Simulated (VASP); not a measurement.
# GaP in VASP: a series of runs, part 2 of 2

VASP 6.6.1. Earlier steps stand in the parts before.

## (5) Single point, PBE (shear xy strain +2.5%)

INCAR reads:

```
PREC = Accurate
ENCUT = 520
EDIFF = 1E-6
ISMEAR = 0
SIGMA = 0.01
LREAL = False
LASPH = True
NELM = 100
ALGO = Normal
ISIF = 2
LWAVE = False
LCHARG = False
GGA = PE
NBANDS = 16
```

KPOINTS reads:

```
Automatic mesh
0
Gamma
  4 4 4
```

POSCAR reads:

```
GaP
1.0
    0.0340674912      2.7253992947      2.7253992947
    2.7253992947      0.0340674912      2.7253992947
    2.7594667859      2.7594667859      0.0000000000
Ga P
1 1
Direct
    0.0016585560      0.0016585560     -0.0016585560
    0.2483414440      0.2483414440      0.2516585560
```

Potentials or basis: VASP PAW PBE potentials, release 64 (Ga_d, P).

Launch:

```bash
cat potpaw_PBE.64/Ga_d/POTCAR potpaw_PBE.64/P/POTCAR > POTCAR
mpirun -np 1 vasp_std > vasp.out
```

OUTCAR:

```text
PREC = Accurate
   ENCUT = 520
   EDIFF = 1E-6
   ISMEAR = 0
   LREAL = False
   LASPH = True
   NELM = 100
   ISIF = 2
   GGA = PE

 ion  position               nearest neighbor table
   1  0.002  0.002  0.998-   2 2.35   2 2.35   2 2.37   2 2.37
   2  0.248  0.248  0.252-   1 2.35   1 2.35   1 2.37   1 2.37

  LATTYP: Found a body centered orthorhombic cell.
 ALAT       =     3.8061179374
 B/A-ratio  =     1.0253164557
 C/A-ratio  =     1.4321149999

  Lattice vectors:

 A1 = (   2.7253992947,   0.0340674912,  -2.7253992947)
 A2 = (  -2.7253992947,  -0.0340674912,  -2.7253992947)
 A3 = (   0.0340674912,   2.7253992947,   2.7253992947)

Analysis of symmetry for initial positions (statically):
=====================================================================
 Subroutine PRICEL returns:
 Original cell was already a primitive cell.

 Routine SETGRP: Setting up the symmetry group for a
 body centered orthorhombic supercell.

 Subroutine GETGRP returns: Found  4 space group operations
 (whereof  4 operations were pure point group operations)
 out of a pool of  8 trial point group operations.

The static configuration has the point symmetry C_2v.

Analysis of symmetry for dynamics (positions and initial velocities):
=====================================================================
 Subroutine PRICEL returns:
 Original cell was already a primitive cell.

 Routine SETGRP: Setting up the symmetry group for a
 body centered orthorhombic supercell.

 Subroutine GETGRP returns: Found  4 space group operations
 (whereof  4 operations were pure point group operations)
 out of a pool of  8 trial point group operations.

The dynamic configuration has the point symmetry C_2v.

 Subroutine INISYM returns: Found  4 space group operations
[... 105 lines left out ...]
   ISMEAR =     0;   SIGMA  =   0.01  broadening in eV -4-tet -1-fermi 0-gaus
   EFERMI_NEDOS =   21; number of points for ismear=-14 and -15
   IALGO  =     38    algorithm
   IMIX   =      4    mixing-type and parameters
     AMIX     =   0.40;   BMIX     =  1.00
     AMIX_MAG =   1.60;   BMIX_MAG =  1.00
  volume/ion in A,a.u.               =      20.24       136.59
  Fermi-wavevector in a.u.,A,eV,Ry     =   1.249534  2.361277 21.243262  1.561336
  Thomas-Fermi vector in A             =   2.383570
   LORBIT       =      0    0 simple, 1 ext, 2 COOP (PROOUT), +10 PAW based schemes
   GGA     = PE    functional components
   LHFCALC =     F    Hartree Fock is set to
   AEXX    =    0.0000 exact exchange contribution
   IVDW    =     0    specifies the selected vdW correction
   LEPSILON=     F    determine dielectric tensor
   LRPA    =     F    only Hartree local field effects (RPA)
 non-spin polarized calculation
 Gauss-broadening in eV      SIGMA  =   0.01
  energy-cutoff  :      520.00
  volume of cell :       40.48
 maximum number of plane-waves:      1100
 NGX is ok and might be reduce to    30
   NGX = 15   NGY = 15   NGZ = 15

 number of electron      17.9999994 magnetization

 Free energy of the ion-electron system (eV)
  ---------------------------------------------------
  ext. energy  EPLUGINS =         0.00000000
  ---------------------------------------------------
  free energy    TOTEN  =        -8.97076559 eV

  energy without entropy =       -8.97076559  energy(sigma->0) =       -8.97076559

 E-fermi :   4.8915     XC(G=0):  -9.8113

 val. band max:        4.7965560238   @ k =   0.0000   0.0000   0.0000
 cond. band min:       6.1942528734   @ k =   0.5000   0.5000   0.0000
 fundamental gap:      1.3976968495
 Fermi energy:         4.8914587802

 k-point     1 :       0.0000    0.0000    0.0000
  band No.  band energies     occupation
      1      -9.9002      2.00000
      2      -9.8998      2.00000
      3      -9.8990      2.00000
      4      -9.8016      2.00000
      5      -9.8014      2.00000
      6      -7.8009      2.00000
[... 319 lines left out ...]
      3      -9.8405      2.00000
      4      -9.8166      2.00000
      5      -9.7924      2.00000
      6      -4.7288      2.00000
[... 8 lines left out ...]
     15      16.5194      0.00000
     16      18.4917      0.00000

------------------------ aborting loop because EDIFF is reached ----------------------------------------

  FORCE on cell =-STRESS in cart. coord.  units (eV):
  Direction    XX          YY          ZZ          XY          YZ          ZX
  --------------------------------------------------------------------------------------
  -------------------------------------------------------------------------------------
  Total        0.7278915      0.7278915      0.7186676     -0.4282629      0.0000000      0.0000000
  in kB       28.8087665     28.8087665     28.4436987    -16.9499509      0.0000000      0.0000000
  external PRESSURE =      28.6870773 kB  Pullay stress =       0.0000000 kB

 VOLUME and BASIS-vectors are now :
 -----------------------------------------------------------------------------
  energy-cutoff  :      520.00
  volume of cell :       40.48
      direct lattice vectors                 reciprocal lattice vectors
     0.034067491  2.725399295  2.725399295    -0.185781627  0.185781627  0.183459356
     2.725399295  0.034067491  2.725399295     0.185781627 -0.185781627  0.183459356
     2.759466786  2.759466786  0.000000000     0.181194426  0.181194426 -0.183459356

 POSITION                                       TOTAL-FORCE (eV/Angst)
 -----------------------------------------------------------------------------------
      2.75947      2.75947      0.00904        -0.000000     -0.000000      0.004679
      1.37973      1.37973      1.35366         0.000000      0.000000     -0.004679
 -----------------------------------------------------------------------------------
    total drift:                                0.000002      0.000002      0.000428

  FREE ENERGIE OF THE ION-ELECTRON SYSTEM (eV)
  ---------------------------------------------------
  free  energy   TOTEN  =        -8.9707655900 eV

  energy  without entropy=       -8.9707655900  energy(sigma->0) =       -8.97076559
```

It took 6.5 s on 1 thread of Intel Xeon 6975P-C (Granite Rapids), shared host; peak memory 0.16 GiB.

What came out:

```
Free energy            : -8.9708 eV
Pressure               : 2.9 GPa
Largest force          : 0.005 eV/Å
Band gap on the k mesh : 1.40 eV, indirect (least direct gap 1.69 eV)
```

Forces on the atoms (eV/Å):
```
Ga   0.000  0.000  0.005
P    0.000  0.000 -0.005
```

Stress tensor (GPa, compression positive):
```
 2.88 -1.69  0.00
-1.69  2.88  0.00
 0.00  0.00  2.84
```

Levels at points of the mesh, in eV from the valence-band top:
| k point | band 5 | band 6 | band 7 | band 8 | band 9 | band 10 | band 11 | band 12 | band 13 | band 14 |
| --- | --- | --- | --- | --- | --- | --- | --- | --- | --- | --- |
| (0.00, 0.00, 0.00) | -14.60 | -12.60 | -0.19 | -0.10 | 0.00 | 1.69 | 3.62 | 3.79 | 3.91 | 8.70 |
| (0.50, 0.00, 0.00) | -14.59 | -10.47 | -6.73 | -1.32 | -1.25 | 1.43 | 4.49 | 4.58 | 8.11 | 10.84 |
| (0.50, 0.50, 0.00) | -14.58 | -9.62 | -6.88 | -2.94 | -2.64 | 1.40 | 1.84 | 10.43 | 10.54 | 11.10 |
| (0.00, 0.00, 0.50) | -14.59 | -10.58 | -6.77 | -1.20 | -1.12 | 1.68 | 4.62 | 4.70 | 8.23 | 10.71 |
| (0.50, 0.00, 0.50) | -14.58 | -9.62 | -6.87 | -2.79 | -2.79 | 1.53 | 1.70 | 10.39 | 10.45 | 11.17 |

Caveat: the k points lie up to 0.50 Å⁻¹ apart; the cell differs from its parent crystal (shear xy strain +2.5%).

## (6) The runs side by side

| cell | gap on the mesh (eV) | pressure (GPa) |
| --- | --- | --- |
| a = 3.854, b = 3.797, c = 3.797 Å, angles 61.0, 59.5, 59.5°, 2 atoms | 1.31 | 5.7 |
| a = 3.859, b = 3.859, c = 3.912 Å, angles 59.5, 59.5, 60.9°, 2 atoms | 1.45 | 1.4 |
| a = 3.816 Å, angles 60.7°, 2 atoms | 1.47 | 4.2 |
| a = 3.854, b = 3.854, c = 3.902 Å, angles 59.6, 59.6, 59.2°, 2 atoms | 1.40 | 2.9 |

Alike in all rows: task single point; level PBE; potentials or basis VASP PAW PBE potentials, release 64 (Ga_d, P); no spin polarisation; k mesh 4 × 4 × 4; cutoff (eV) 520; smearing gaussian 0.01 eV.

Caveats: all runs use coarse meshes.

Total energies depend on the potentials used, so only differences within one code and one set of settings carry meaning.
